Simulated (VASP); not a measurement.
# HfCl6 (R-3) in VASP: single point with PBE

Aim: the single point of HfCl6 with PBE.

Everything below comes from runs of VASP 6.6.1. Logs are shortened: lines on timing, memory, paths and dates and some standing lists are left out, and cuts for length are marked.

## 1. The cell of the first run

It takes space group R-3 (No. 148, trigonal). The conventional cell has a = 7.157 Å, b = 7.157 Å, c = 16.381 Å, α = 90.00°, β = 90.00°, γ = 120.00°. Hf (site symmetry -3) has 6 Cl at 2.45 Å within 3.2 Å. Cl (site symmetry 1) has 1 Hf at 2.45 Å and 1 Cl at 3.03 Å within 3.2 Å.

The cell was generated, and may not be a known phase.

## 2. Single point, PBE

The input, INCAR:

```
SYSTEM = HfCl6
ALGO     = Normal         ! electronic algorithm
EDIFF    = 1E-6           ! SCF threshold, eV
ENCUT    = 500            ! plane-wave cutoff, eV
GGA      = PE             ! functional
GGA_COMPAT= .False.      
ISIF     = 2              ! what is computed and relaxed
ISMEAR   = 0              ! smearing method
LASPH    = .True.         ! aspherical terms in the spheres
LCHARG   = .True.         ! write CHGCAR
LELF     = .True.         ! ELF
LREAL    = .False.        ! projectors in reciprocal space
LVHAR    = .True.       
LWAVE    = .False.        ! write WAVECAR
NBANDS   = 35             ! bands
NELM     = 120            ! most SCF steps
PREC     = Accurate       ! precision mode
SIGMA    = 0.2            ! smearing width, eV
```

The input, KPOINTS:

```
k-points
0
Gamma
  3 3 3
  0 0 0
```

The input, POSCAR:

```
HfCl6
1.0
    3.5784888161      2.0660414813      5.4602657495
   -3.5784888161      2.0660414813      5.4602657495
    0.0000000000     -4.1320829626      5.4602657495
Hf Cl
1 6
Direct
    0.0000000000      0.0000000000      0.0000000000
    0.8399382181      0.3974587443      0.0093673366
    0.1600617819      0.6025412557      0.9906326634
    0.3974587443      0.0093673366      0.8399382181
    0.0093673366      0.8399382181      0.3974587443
    0.6025412557      0.9906326634      0.1600617819
    0.9906326634      0.1600617819      0.6025412557
```

Potentials or basis: VASP PAW PBE potentials, release 64 (Hf_pv, Cl).

Started as:

```
$ cat potpaw_PBE.64/Hf_pv/POTCAR potpaw_PBE.64/Cl/POTCAR > POTCAR
$ mpirun -np 1 vasp_std > vasp.out
```

OUTCAR:

```text
SYSTEM = HfCl6
   EDIFF = 1E-6
   ENCUT = 500
   GGA = PE
   ISIF = 2
   ISMEAR = 0
   LASPH = .True.
   LREAL = .False.
   NELM = 120
   PREC = Accurate

 ion  position               nearest neighbor table
   1  0.000  0.000  0.000-   2 2.45   3 2.45   4 2.45   6 2.45   5 2.45   7 2.45
   2  0.840  0.397  0.009-   1 2.45
   3  0.160  0.603  0.991-   1 2.45
   4  0.397  0.009  0.840-   1 2.45
   5  0.009  0.840  0.397-   1 2.45
   6  0.603  0.991  0.160-   1 2.45
   7  0.991  0.160  0.603-   1 2.45

  LATTYP: Found a trigonal (rhomboedric) cell.
 ALAT       =     6.8475259521
 COS(alpha) =     0.4537871030

  Lattice vectors:

 A1 = (   3.5784888161,   2.0660414813,   5.4602657495)
 A2 = (  -3.5784888161,   2.0660414813,   5.4602657495)
 A3 = (   0.0000000000,  -4.1320829626,   5.4602657495)

Analysis of symmetry for initial positions (statically):
=====================================================================
 Subroutine PRICEL returns:
 Original cell was already a primitive cell.

 Routine SETGRP: Setting up the symmetry group for a
 trigonal (rhombohedral) supercell.

 Subroutine GETGRP returns: Found  6 space group operations
 (whereof  6 operations were pure point group operations)
 out of a pool of 12 trial point group operations.

The static configuration has the point symmetry S_6 .

Analysis of symmetry for dynamics (positions and initial velocities):
=====================================================================
 Subroutine PRICEL returns:
 Original cell was already a primitive cell.

 Routine SETGRP: Setting up the symmetry group for a
 trigonal (rhombohedral) supercell.

 Subroutine GETGRP returns: Found  6 space group operations
 (whereof  6 operations were pure point group operations)
 out of a pool of 12 trial point group operations.

The dynamic configuration has the point symmetry S_6 .

 Subroutine INISYM returns: Found  6 space group operations
 (whereof  6 operations are pure point group operations),
 and found     1 'primitive' translations

----------------------------------------------------------------------------------------

                                     Primitive cell

  volume of cell :     242.2165

  direct lattice vectors                    reciprocal lattice vectors
     3.578488816  2.066041481  5.460265750     0.139723784  0.080669565  0.061047090
    -3.578488816  2.066041481  5.460265750    -0.139723784  0.080669565  0.061047090
     0.000000000 -4.132082963  5.460265750     0.000000000 -0.161339129  0.061047090

  length of vectors
     6.847525952  6.847525952  6.847525952     0.172502353  0.172502353  0.172502353

  position of ions in fractional coordinates (direct lattice)
     0.000000000  0.000000000  0.000000000
     0.839938218  0.397458744  0.009367337
     0.160061782  0.602541256  0.990632663
     0.397458744  0.009367337  0.839938218
     0.009367337  0.839938218  0.397458744
     0.602541256  0.990632663  0.160061782
     0.990632663  0.160061782  0.602541256

  ion indices of the primitive-cell ions
   primitive index   ion index
                 1           1
                 2           2
                 3           3
                 4           4
                 5           5
                 6           6
                 7           7

----------------------------------------------------------------------------------------

 KPOINTS: k-points

Automatic generation of k-mesh.
 Grid dimensions read from file:
 generate k-points for:    3    3    3

 Generating k-lattice:

  Cartesian coordinates                     Fractional coordinates (reciprocal lattice)
     0.046574595  0.026889855  0.020349030     0.333333333  0.000000000 -0.000000000
    -0.046574595  0.026889855  0.020349030     0.000000000  0.333333333 -0.000000000
     0.000000000 -0.053779710  0.020349030    -0.000000000 -0.000000000  0.333333333

  Length of vectors
     0.057500784  0.057500784  0.057500784

  Shift w.r.t. Gamma in fractional coordinates (k-lattice)
     0.000000000  0.000000000  0.000000000

 Subroutine IBZKPT returns following result:
 ===========================================

 Found      6 irreducible k-points:

 Following reciprocal coordinates:
            Coordinates               Weight
  0.000000  0.000000  0.000000      1.000000
  0.333333 -0.000000  0.000000      6.000000
  0.333333  0.333333  0.000000      6.000000
 -0.333333  0.333333  0.000000      6.000000
  0.333333  0.333333  0.333333      2.000000
 -0.333333  0.333333  0.333333      6.000000
   k-points           NKPTS =      6   k-points in BZ     NKDIM =      6   number of bands    NBANDS=     35
   number of dos      NEDOS =    301   number of ions     NIONS =      7
   total plane-waves  NPLWV = 125000
   dimension x,y,z NGX =    50 NGY =   50 NGZ =   50
   dimension x,y,z NGXF=   100 NGYF=  100 NGZF=  100
   ions per type =               1   6
   NGX,Y,Z   is equivalent  to a cutoff of  12.14, 12.14, 12.14 a.u.
   NGXF,Y,Z  is equivalent  to a cutoff of  24.28, 24.28, 24.28 a.u.
 SYSTEM =  HfCl6
   PREC   = accura    normal or accurate (medium, high low for compatibility)
   ISTART =      0    job   : 0-new  1-cont  2-samecut
   ICHARG =      2    charge: 1-file 2-atom 10-const
   ISPIN  =      1    spin polarized calculation?
   LNONCOLLINEAR =      F non collinear calculations
   LSORBIT =      F    spin-orbit coupling
   LASPH  =      T    aspherical Exc in radial PAW
   ENCUT  =  500.0 eV  36.75 Ry    6.06 a.u.  12.48 12.48 12.48*2*pi/ulx,y,z
   NELM   =    120;   NELMIN=  2; NELMDL= -5     # of ELM steps
   EDIFF  = 0.1E-05   stopping-criterion for ELM
   LREAL  =      F    real-space projection
   EDIFFG = 0.1E-04   stopping-criterion for IOM
   NSW    =      0    number of steps for IOM
   IBRION =     -1    ionic relax: 0-MD 1-quasi-New 2-CG
   NFREE  =      0    steps in history (QN), initial steepest desc. (CG)
   ISIF   =      2    stress and relaxation
   ISYM   =      2    0-nonsym 1-usesym 2-fastsym
   POTIM  = 0.5000    time-step for ionic-motion
   TEBEG  =    0.0;   TEEND  =   0.0 temperature during run
   PSTRESS=    0.0 pullay stress
   NELECT =      52.0000    total number of electrons
   NUPDOWN=      -1.0000    fix difference up-down
   EMIN   =  10.00;   EMAX   =-10.00  energy-range for DOS
   EFERMI =   0.00;   METHOD = LEGACY
   ISMEAR =     0;   SIGMA  =   0.20  broadening in eV -4-tet -1-fermi 0-gaus
   EFERMI_NEDOS =   21; number of points for ismear=-14 and -15
   IALGO  =     38    algorithm
   IMIX   =      4    mixing-type and parameters
     AMIX     =   0.40;   BMIX     =  1.00
     AMIX_MAG =   1.60;   BMIX_MAG =  1.00
  volume/ion in A,a.u.               =      34.60       233.51
  Fermi-wavevector in a.u.,A,eV,Ry     =   0.980260  1.852423 13.073975  0.960910
  Thomas-Fermi vector in A             =   2.111177
   LORBIT       =      0    0 simple, 1 ext, 2 COOP (PROOUT), +10 PAW based schemes
   GGA     = PE    functional components
   LHFCALC =     F    Hartree Fock is set to
   AEXX    =    0.0000 exact exchange contribution
   IVDW    =     0    specifies the selected vdW correction
   LEPSILON=     F    determine dielectric tensor
   LRPA    =     F    only Hartree local field effects (RPA)
 non-spin polarized calculation
 Gauss-broadening in eV      SIGMA  =   0.20
  energy-cutoff  :      500.00
  volume of cell :      242.22
 maximum number of plane-waves:      6175
 NGX is ok and might be reduce to    50

 number of electron      51.9999994 magnetization

 Free energy of the ion-electron system (eV)
  ---------------------------------------------------
  ext. energy  EPLUGINS =         0.00000000
  ---------------------------------------------------
  free energy    TOTEN  =       -28.44148261 eV

  energy without entropy =      -28.20268879  energy(sigma->0) =      -28.32208570

 E-fermi :  -2.0606     XC(G=0):  -7.0795

 val. band max:       -2.1280783461   @ k =   0.3333   0.3333   0.0000
 cond. band min:      -2.0555957986   @ k =  -0.3333   0.3333   0.3333
 fundamental gap:      0.0724825475
 Fermi energy:        -2.0605737222

 k-point     1 :       0.0000    0.0000    0.0000
  band No.  band energies     occupation
      1     -31.9193      2.00000
      2     -31.9119      2.00000
      3     -31.9119      2.00000
      4     -15.9068      2.00000
      5     -15.3919      2.00000
      6     -15.3919      2.00000
[... 27 lines left out ...]
     34       6.5740      0.00000
     35       7.2581      0.00000

 k-point     2 :       0.3333   -0.0000    0.0000
  band No.  band energies     occupation
      1     -31.9193      2.00000
      2     -31.9119      2.00000
      3     -31.9119      2.00000
      4     -15.8229      2.00000
      5     -15.3892      2.00000
      6     -15.3634      2.00000
[... 27 lines left out ...]
     34       6.6818      0.00000
     35       7.0312      0.00000

 k-point     3 :       0.3333    0.3333    0.0000
  band No.  band energies     occupation
      1     -31.9193      2.00000
      2     -31.9119      2.00000
      3     -31.9119      2.00000
      4     -15.7524      2.00000
      5     -15.3772      2.00000
      6     -15.3346      2.00000
[... 27 lines left out ...]
     34       6.8322      0.00000
     35       7.1105      0.00000

 k-point     4 :      -0.3333    0.3333    0.0000
  band No.  band energies     occupation
      1     -31.9193      2.00000
      2     -31.9119      2.00000
      3     -31.9119      2.00000
      4     -15.7302      2.00000
      5     -15.3703      2.00000
      6     -15.3533      2.00000
[... 27 lines left out ...]
     34       6.6432      0.00000
     35       6.9820      0.00000

 k-point     5 :       0.3333    0.3333    0.3333
  band No.  band energies     occupation
      1     -31.9194      2.00000
      2     -31.9119      2.00000
      3     -31.9119      2.00000
      4     -15.7080      2.00000
      5     -15.3276      2.00000
      6     -15.3276      2.00000
[... 27 lines left out ...]
     34       6.3910      0.00000
     35       6.5754      0.00000

 k-point     6 :      -0.3333    0.3333    0.3333
  band No.  band energies     occupation
      1     -31.9194      2.00000
      2     -31.9119      2.00000
      3     -31.9119      2.00000
      4     -15.6498      2.00000
      5     -15.3670      2.00000
      6     -15.3279      2.00000
[... 27 lines left out ...]
     34       6.6756      0.00000
     35       6.7522      0.00000

------------------------ aborting loop because EDIFF is reached ----------------------------------------

  FORCE on cell =-STRESS in cart. coord.  units (eV):
  Direction    XX          YY          ZZ          XY          YZ          ZX
  --------------------------------------------------------------------------------------
  -------------------------------------------------------------------------------------
  Total       -0.1449575     -0.1449575     -0.4093506     -0.0000002      0.0000000     -0.0000000
  in kB       -0.9588429     -0.9588429     -2.7077109     -0.0000014      0.0000000     -0.0000000
  external PRESSURE =      -1.5417989 kB  Pullay stress =       0.0000000 kB

 VOLUME and BASIS-vectors are now :
 -----------------------------------------------------------------------------
  energy-cutoff  :      500.00
  volume of cell :      242.22
      direct lattice vectors                 reciprocal lattice vectors
     3.578488816  2.066041481  5.460265750     0.139723784  0.080669565  0.061047090
    -3.578488816  2.066041481  5.460265750    -0.139723784  0.080669565  0.061047090
     0.000000000 -4.132082963  5.460265750     0.000000000 -0.161339129  0.061047090

 POSITION                                       TOTAL-FORCE (eV/Angst)
 -----------------------------------------------------------------------------------
      0.00000      0.00000      0.00000        -0.000000      0.000000     -0.000000
      1.58341      2.51781      6.80766         0.052103     -0.018448     -0.010015
     -1.58341     -2.51781      9.57313        -0.052103      0.018448      0.010015
      1.38878     -2.63017      6.80766        -0.042028     -0.035898     -0.010015
     -2.97219      0.11237      6.80766        -0.010074      0.054346     -0.010015
     -1.38878      2.63017      9.57313         0.042028      0.035898      0.010015
      2.97219     -0.11237      9.57313         0.010074     -0.054346      0.010015
 -----------------------------------------------------------------------------------
    total drift:                               -0.000000      0.000000     -0.000000

  FREE ENERGIE OF THE ION-ELECTRON SYSTEM (eV)
  ---------------------------------------------------
  free  energy   TOTEN  =       -28.4414826053 eV

  energy  without entropy=      -28.2026887906  energy(sigma->0) =      -28.32208570
```

Wall time 65 s (1 thread of Intel Xeon 8481C, shared host); peak memory 0.35 GiB.

Results:

- Free energy: -28.4415 eV
- Pressure: -0.2 GPa
- Largest force: 0.056 eV/Å
- Band gap on the k mesh: zero (bands 26 and 27 overlap by 0.01 eV)

Forces on the atoms (eV/Å):
```
Hf   0.000  0.000  0.000
Cl   0.052 -0.018 -0.010
Cl  -0.052  0.018  0.010
Cl  -0.042 -0.036 -0.010
Cl  -0.010  0.054 -0.010
Cl   0.042  0.036  0.010
Cl   0.010 -0.054  0.010
```

Caveat: the k points lie up to 0.36 Å⁻¹ apart; spin-orbit coupling is left out, which moves the levels of the heavy elements.

The gap in the log of VASP goes by the Fermi energy; the results here count the filled bands.